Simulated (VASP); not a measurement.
# GaN in VASP: further runs

GaN is run at these levels: PBE; tasks: single point.

Program: VASP 6.6.1. These are calculated values, not measurements. Logs are shortened: lines on timing, memory, paths and dates and some standing lists are left out, and cuts for length are marked.

### Step 1. The cell of the first run

The cell holds a slab with vacuum, 2 atoms: a = 3.095 Å, b = 3.095 Å, c = 28.000 Å, α = 90.00°, β = 90.00°, γ = 120.00°.

### Step 2. Single point, PBE

The input, INCAR:

```
PREC     = Accurate       # precision mode
ENCUT    = 520            # plane-wave cutoff, eV
EDIFF    = 1E-6           # SCF threshold, eV
ISMEAR   = 0              # smearing method
SIGMA    = 0.02           # smearing width, eV
LREAL    = False          # projectors in reciprocal space
LASPH    = True           # aspherical terms in the spheres
NELM     = 120            # most SCF steps
ALGO     = Normal         # electronic algorithm
ISIF     = 2              # what is computed and relaxed
LWAVE    = False          # write WAVECAR
LCHARG   = False          # write CHGCAR
LDIPOL   = True         
IDIPOL   = 3            
DIPOL    = 0.5 0.5 0.500
GGA      = PE             # functional
NBANDS   = 16             # bands
GGA_COMPAT= False        
NELMDL   = -8
```

The input, KPOINTS:

```
Automatic mesh
0
Gamma
  12 12 1
```

The input, POSCAR:

```
GaN
1.0
    3.0950000000      0.0000000000      0.0000000000
   -1.5475000000      2.6803486247      0.0000000000
    0.0000000000      0.0000000000     28.0000000000
Ga N
1 1
Direct
    0.3333333333      0.6666666667      0.5000000000
    0.6666666667      0.3333333333      0.5000000000
```

Potentials or basis: VASP PAW PBE potentials, release 64 (Ga_d, N).

Run with:

```
$ cat potpaw_PBE.64/Ga_d/POTCAR potpaw_PBE.64/N/POTCAR > POTCAR
$ mpirun -np 1 vasp_std > vasp.out
```

OUTCAR:

```text
PREC = Accurate
   ENCUT = 520
   EDIFF = 1E-6
   ISMEAR = 0
   LREAL = False
   LASPH = True
   NELM = 120
   ISIF = 2
   GGA = PE
   NELMDL = -8

 ion  position               nearest neighbor table
   1  0.333  0.667  0.500-   2 1.79   2 1.79   2 1.79
   2  0.667  0.333  0.500-   1 1.79   1 1.79   1 1.79

  LATTYP: Found a hexagonal cell.
 ALAT       =     3.0950000000
 C/A-ratio  =     9.0468497577

  Lattice vectors:

 A1 = (   3.0950000000,   0.0000000000,   0.0000000000)
 A2 = (  -1.5475000000,   2.6803486247,   0.0000000000)
 A3 = (   0.0000000000,   0.0000000000,  28.0000000000)

Analysis of symmetry for initial positions (statically):
=====================================================================
 Subroutine PRICEL returns:
 Original cell was already a primitive cell.

 Routine SETGRP: Setting up the symmetry group for a
 hexagonal supercell.

 Subroutine GETGRP returns: Found 12 space group operations
 (whereof 12 operations were pure point group operations)
 out of a pool of 24 trial point group operations.

The static configuration has the point symmetry D_3h.

Analysis of symmetry for dynamics (positions and initial velocities):
=====================================================================
 Subroutine PRICEL returns:
 Original cell was already a primitive cell.

 Routine SETGRP: Setting up the symmetry group for a
 hexagonal supercell.

 Subroutine GETGRP returns: Found 12 space group operations
 (whereof 12 operations were pure point group operations)
 out of a pool of 24 trial point group operations.

The dynamic configuration has the point symmetry D_3h.

 Subroutine INISYM returns: Found 12 space group operations
 (whereof 12 operations are pure point group operations),
 and found     1 'primitive' translations

----------------------------------------------------------------------------------------

                                     Primitive cell

  volume of cell :     232.2790

  direct lattice vectors                    reciprocal lattice vectors
     3.095000000  0.000000000  0.000000000     0.323101777  0.186542898  0.000000000
    -1.547500000  2.680348625  0.000000000     0.000000000  0.373085796  0.000000000
     0.000000000  0.000000000 28.000000000     0.000000000  0.000000000  0.035714286

  length of vectors
     3.095000000  3.095000000 28.000000000     0.373085796  0.373085796  0.035714286

  position of ions in fractional coordinates (direct lattice)
     0.333333333  0.666666667  0.500000000
     0.666666667  0.333333333  0.500000000

  ion indices of the primitive-cell ions
   primitive index   ion index
                 1           1
                 2           2

----------------------------------------------------------------------------------------

 KPOINTS: Automatic mesh

Automatic generation of k-mesh.
 Grid dimensions read from file:
 generate k-points for:   12   12    1

 Generating k-lattice:

  Cartesian coordinates                     Fractional coordinates (reciprocal lattice)
     0.026925148  0.015545241  0.000000000     0.083333333  0.000000000  0.000000000
     0.000000000  0.031090483  0.000000000     0.000000000  0.083333333  0.000000000
     0.000000000  0.000000000  0.035714286     0.000000000  0.000000000  1.000000000

  Length of vectors
     0.031090483  0.031090483  0.035714286

  Shift w.r.t. Gamma in fractional coordinates (k-lattice)
     0.000000000  0.000000000  0.000000000

 Subroutine IBZKPT returns following result:
 ===========================================

 Found     19 irreducible k-points:

 Following reciprocal coordinates:
            Coordinates               Weight
  0.000000  0.000000  0.000000      1.000000
  0.083333  0.000000  0.000000      6.000000
  0.166667  0.000000  0.000000      6.000000
  0.250000  0.000000  0.000000      6.000000
  0.333333  0.000000  0.000000      6.000000
  0.416667 -0.000000  0.000000      6.000000
[... 11 lines left out ...]
  0.333333  0.250000  0.000000     12.000000
  0.333333  0.333333  0.000000      2.000000
   k-points           NKPTS =     19   k-points in BZ     NKDIM =     19   number of bands    NBANDS=     16
   number of dos      NEDOS =    301   number of ions     NIONS =      2
   total plane-waves  NPLWV = 120960
   dimension x,y,z NGX =    24 NGY =   24 NGZ =  210
   dimension x,y,z NGXF=    48 NGYF=   48 NGZF=  420
   ions per type =               1   1
   NGX,Y,Z   is equivalent  to a cutoff of  12.89, 12.89, 12.47 a.u.
   NGXF,Y,Z  is equivalent  to a cutoff of  25.78, 25.78, 24.94 a.u.
 SYSTEM =  unknown system
   PREC   = accura    normal or accurate (medium, high low for compatibility)
   ISTART =      0    job   : 0-new  1-cont  2-samecut
   ICHARG =      2    charge: 1-file 2-atom 10-const
   ISPIN  =      1    spin polarized calculation?
   LNONCOLLINEAR =      F non collinear calculations
   LSORBIT =      F    spin-orbit coupling
   LASPH  =      T    aspherical Exc in radial PAW
   ENCUT  =  520.0 eV  38.22 Ry    6.18 a.u.   5.75  5.75 52.06*2*pi/ulx,y,z
   NELM   =    120;   NELMIN=  2; NELMDL= -8     # of ELM steps
   EDIFF  = 0.1E-05   stopping-criterion for ELM
   LREAL  =      F    real-space projection
   EDIFFG = 0.1E-04   stopping-criterion for IOM
   NSW    =      0    number of steps for IOM
   IBRION =     -1    ionic relax: 0-MD 1-quasi-New 2-CG
   NFREE  =      0    steps in history (QN), initial steepest desc. (CG)
   ISIF   =      2    stress and relaxation
   ISYM   =      2    0-nonsym 1-usesym 2-fastsym
   POTIM  = 0.5000    time-step for ionic-motion
   TEBEG  =    0.0;   TEEND  =   0.0 temperature during run
   PSTRESS=    0.0 pullay stress
   NELECT =      18.0000    total number of electrons
   NUPDOWN=      -1.0000    fix difference up-down
   EMIN   =  10.00;   EMAX   =-10.00  energy-range for DOS
   EFERMI =   0.00;   METHOD = LEGACY
   ISMEAR =     0;   SIGMA  =   0.02  broadening in eV -4-tet -1-fermi 0-gaus
   EFERMI_NEDOS =   21; number of points for ismear=-14 and -15
   IALGO  =     38    algorithm
   IMIX   =      4    mixing-type and parameters
     AMIX     =   0.40;   BMIX     =  1.00
     AMIX_MAG =   1.60;   BMIX_MAG =  1.00
  volume/ion in A,a.u.               =     116.14       783.75
  Fermi-wavevector in a.u.,A,eV,Ry     =   0.697958  1.318949  6.628007  0.487145
  Thomas-Fermi vector in A             =   1.781429
   LORBIT       =      0    0 simple, 1 ext, 2 COOP (PROOUT), +10 PAW based schemes
   GGA     = PE    functional components
   LHFCALC =     F    Hartree Fock is set to
   AEXX    =    0.0000 exact exchange contribution
   IVDW    =     0    specifies the selected vdW correction
   LEPSILON=     F    determine dielectric tensor
   LRPA    =     F    only Hartree local field effects (RPA)
 non-spin polarized calculation
 Gauss-broadening in eV      SIGMA  =   0.02
  energy-cutoff  :      520.00
  volume of cell :      232.28
 maximum number of plane-waves:      6308
 NGX is ok and might be reduce to    24
   NGX = 11   NGY = 11   NGZ =105

 dipolmoment           0.000000      0.000000      0.000000 electrons x Angstroem

 number of electron      18.0000004 magnetization

 dipolmoment           0.000000      0.000000     -0.000000 electrons x Angstroem

 Free energy of the ion-electron system (eV)
  ---------------------------------------------------
  ext. energy  EPLUGINS =         0.00000000
  ---------------------------------------------------
  free energy    TOTEN  =       -11.29606404 eV

  energy without entropy =      -11.29606404  energy(sigma->0) =      -11.29606404

 E-fermi :  -4.1482     XC(G=0):  -1.6266

 val. band max:       -4.2586696042   @ k =   0.3333   0.3333   0.0000
 cond. band min:      -1.5156840732   @ k =   0.0000   0.0000   0.0000
 fundamental gap:      2.7429855310
 Fermi energy:        -4.1481840006

 k-point     1 :       0.0000    0.0000    0.0000
  band No.  band energies     occupation
      1     -19.9998      2.00000
      2     -17.5186      2.00000
      3     -17.5186      2.00000
      4     -17.1112      2.00000
      5     -17.1112      2.00000
      6     -16.4939      2.00000
[... 8 lines left out ...]
     15       1.9960      0.00000
     16       2.2181      0.00000

 k-point     2 :       0.0833    0.0000    0.0000
  band No.  band energies     occupation
      1     -19.9332      2.00000
      2     -17.5192      2.00000
      3     -17.4920      2.00000
      4     -17.1238      2.00000
      5     -17.1129      2.00000
      6     -16.4619      2.00000
[... 8 lines left out ...]
     15       2.1687      0.00000
     16       2.3344      0.00000

 k-point     3 :       0.1667    0.0000    0.0000
  band No.  band energies     occupation
      1     -19.7538      2.00000
      2     -17.5115      2.00000
      3     -17.4178      2.00000
      4     -17.1577      2.00000
      5     -17.1176      2.00000
      6     -16.3596      2.00000
[... 8 lines left out ...]
     15       2.6555      0.00000
     16       2.6632      0.00000

 k-point     4 :       0.2500    0.0000    0.0000
  band No.  band energies     occupation
      1     -19.5211      2.00000
      2     -17.4760      2.00000
      3     -17.3129      2.00000
      4     -17.2024      2.00000
      5     -17.1241      2.00000
      6     -16.1658      2.00000
[... 8 lines left out ...]
     15       3.1593      0.00000
     16       3.3459      0.00000
[... 229 lines left out ...]
 k-point    17 :       0.2500    0.2500    0.0000
  band No.  band energies     occupation
      1     -19.1207      2.00000
      2     -17.4136      2.00000
      3     -17.2609      2.00000
      4     -17.1636      2.00000
      5     -17.1087      2.00000
      6     -15.2687      2.00000
[... 8 lines left out ...]
     15       5.3023      0.00000
     16       5.4404      0.00000

 k-point    18 :       0.3333    0.2500    0.0000
  band No.  band energies     occupation
      1     -19.0596      2.00000
      2     -17.3893      2.00000
      3     -17.2663      2.00000
      4     -17.1754      2.00000
      5     -17.0945      2.00000
      6     -14.9562      2.00000
[... 8 lines left out ...]
     15       6.3950      0.00000
     16       6.5403      0.00000

 k-point    19 :       0.3333    0.3333    0.0000
  band No.  band energies     occupation
      1     -19.0345      2.00000
      2     -17.3882      2.00000
      3     -17.2630      2.00000
      4     -17.1852      2.00000
      5     -17.0949      2.00000
      6     -14.8225      2.00000
[... 8 lines left out ...]
     15       7.2936      0.00000
     16       7.7816      0.00000

------------------------ aborting loop because EDIFF is reached ----------------------------------------

 vacuum level on the upper side and lower side of the slab       (xc-potential included)        -0.006        -0.006

  FORCE on cell =-STRESS in cart. coord.  units (eV):
  Direction    XX          YY          ZZ          XY          YZ          ZX
  --------------------------------------------------------------------------------------
  -------------------------------------------------------------------------------------
  Total        4.4831342      4.4831342     -0.0124839      0.0000000      0.0000000      0.0000000
  in kB       30.9230520     30.9230520     -0.0861096      0.0000000      0.0000000      0.0000000
  external PRESSURE =      20.5866648 kB  Pullay stress =       0.0000000 kB

 VOLUME and BASIS-vectors are now :
 -----------------------------------------------------------------------------
  energy-cutoff  :      520.00
  volume of cell :      232.28
      direct lattice vectors                 reciprocal lattice vectors
     3.095000000  0.000000000  0.000000000     0.323101777  0.186542898  0.000000000
    -1.547500000  2.680348625  0.000000000     0.000000000  0.373085796  0.000000000
     0.000000000  0.000000000 28.000000000     0.000000000  0.000000000  0.035714286

 POSITION                                       TOTAL-FORCE (eV/Angst)
 -----------------------------------------------------------------------------------
     -0.00000      1.78690     14.00000         0.000000      0.000000      0.000000
      1.54750      0.89345     14.00000        -0.000000      0.000000      0.000000
 -----------------------------------------------------------------------------------
    total drift:                                0.000005     -0.000003     -0.000000

  FREE ENERGIE OF THE ION-ELECTRON SYSTEM (eV)
  ---------------------------------------------------
  free  energy   TOTEN  =       -11.2960640396 eV

  energy  without entropy=      -11.2960640396  energy(sigma->0) =      -11.29606404

 vacuum level on the upper side and lower side of the slab         0.980         0.980
```

It took 2 min on 1 thread of Intel Xeon 8481C, shared host; peak memory 0.34 GiB.

What came out:

| Property | Result |
| --- | --- |
| Free energy | -11.2961 eV |
| Band gap on the k mesh | 2.74 eV (least direct gap 2.75 eV) |

Levels at points of the mesh, in eV from the valence-band top:
| k point | band 7 | band 8 | band 9 | band 10 | band 11 | band 12 |
| --- | --- | --- | --- | --- | --- | --- |
| (0.00, 0.00, 0.00) | -2.93 | -0.01 | -0.01 | 2.74 | 4.76 | 5.17 |
| (0.50, 0.00, 0.00) | -6.32 | -2.10 | -0.39 | 5.00 | 6.04 | 8.68 |

### Step 3. Single point, PBE

This run uses another cell than the first one.

The input, INCAR:

```
PREC = Accurate
ENCUT = 520
EDIFF = 1E-6
ISMEAR = 0
SIGMA = 0.02
LREAL = F
LASPH = T
NELM = 120
ALGO = Normal
ISIF = 2
LWAVE = F
LCHARG = T
LDIPOL = T
IDIPOL = 3
DIPOL = 0.5 0.5 0.500
GGA = PE
LELF = T
LVHAR = T
LVACPOTAV = T
NBANDS = 16
GGA_COMPAT = F
NELMDL = -8
```

The input, KPOINTS:

```
regular mesh
0
Gamma
  12 12 1
```

The input, POSCAR:

```
GaN
1.0
    3.1570000000      0.0000000000      0.0000000000
   -1.5785000000      2.7340421998      0.0000000000
    0.0000000000      0.0000000000     28.0000000000
Ga N
1 1
Direct
    0.3333333333      0.6666666667      0.5000000000
    0.6666666667      0.3333333333      0.5000000000
```

Potentials or basis: VASP PAW PBE potentials, release 64 (Ga_d, N).

Run with:

```
$ cat potpaw_PBE.64/Ga_d/POTCAR potpaw_PBE.64/N/POTCAR > POTCAR
$ mpirun -np 1 vasp_std > vasp.out
```

It took 2.5 min on 1 thread of Intel Xeon 8481C, shared host; peak memory 0.34 GiB.

Results (log left out):

```yaml
Free_energy: -11.4225 eV
Band_gap_on_the_k_mesh: 2.45 eV (least direct gap 2.63 eV)
```

Levels at points of the mesh, in eV from the valence-band top:
```
           k point  band 6  band 7  band 8  band 9  band 10  band 11  band 12  band 13
(0.00, 0.00, 0.00)  -12.35   -2.73   -0.18   -0.18     2.45     4.77     5.15     5.41
(0.50, 0.00, 0.00)  -11.17   -6.19   -2.09   -0.36     4.87     5.60     8.46     9.39
```
